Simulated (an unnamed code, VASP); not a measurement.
**Cr: VASP beside the unnamed code**

File INCAR:

```
SYSTEM = Cr
  ALGO = Normal
  EDIFF = 1E-6
  ENCUT = 700
  GGA = CA
  GGA_COMPAT = .False.
  ISIF = 2
  ISMEAR = -1
  LASPH = .True.
  LCHARG = .True.
  LELF = .True.
  LREAL = .False.
  LVHAR = .True.
  LWAVE = .False.
  NBANDS = 21
  NELM = 120
  PREC = Accurate
  SIGMA = 0.1
```

The input KPOINTS:

```
k-points
0
Gamma
  18 18 18
  0 0 0
```

File POSCAR:

```
Cr
1.0
    0.0000000000      2.4379798214      2.4379798214
    2.4379798214      0.0000000000      2.4379798214
    2.4379798214      2.4379798214      0.0000000000
Cr
2
Direct
    0.1250000000      0.1250000000      0.1250000000
    0.8750000000      0.8750000000      0.8750000000
```

Input for the unnamed code:

```yaml
crystal:
  lattice:
    - [0.0, 2.4379798214, 2.4379798214]
    - [2.4379798214, 0.0, 2.4379798214]
    - [2.4379798214, 2.4379798214, 0.0]
  atoms:
    - { symbol: Cr, position: [0.125, 0.125, 0.125] }
    - { symbol: Cr, position: [0.875, 0.875, 0.875] }
hamiltonian:
  xc: lda
  pseudopotentials:
    kind: paw
    paw:
      Cr: "pseudopotentials/Cr.paw"
basis:
  ecutwfc: 420
  fft_grid_basis: typed
kpoints:
  mp_grid: { grid: [18, 18, 18], shift: [0, 0, 0] }
magnetization:
  spin_polarized: false
scf:
  occupations: { method: fermi_dirac, width: 0.1 }
output:
  stress: true
```

Alike in both runs: task single point; functional LDA; k mesh 18 × 18 × 18; occupations fermi-dirac, width 0.1 eV; no spin polarisation.

|  | VASP | unnamed code |
| --- | --- | --- |
| version | VASP 6.6.1 | unnamed code |
| potentials or method | VASP PAW LDA potentials, release 64 (Cr_sv) | plane waves (420 eV) with PAW, scalar-relativistic |
| plane-wave cutoff (eV) | 700 | 420 |
| valence electrons in the cell | 28 | 28 |

|  | VASP | unnamed code | unnamed code less VASP |
| --- | --- | --- | --- |
| pressure (GPa) | 5.3 | 5.4 | +0.12 |

The unnamed code warns that its potentials were made for another functional, while VASP's fit it. LDA's correlation is that of Perdew and Zunger in VASP and of Perdew and Wang (1992) in the unnamed code.
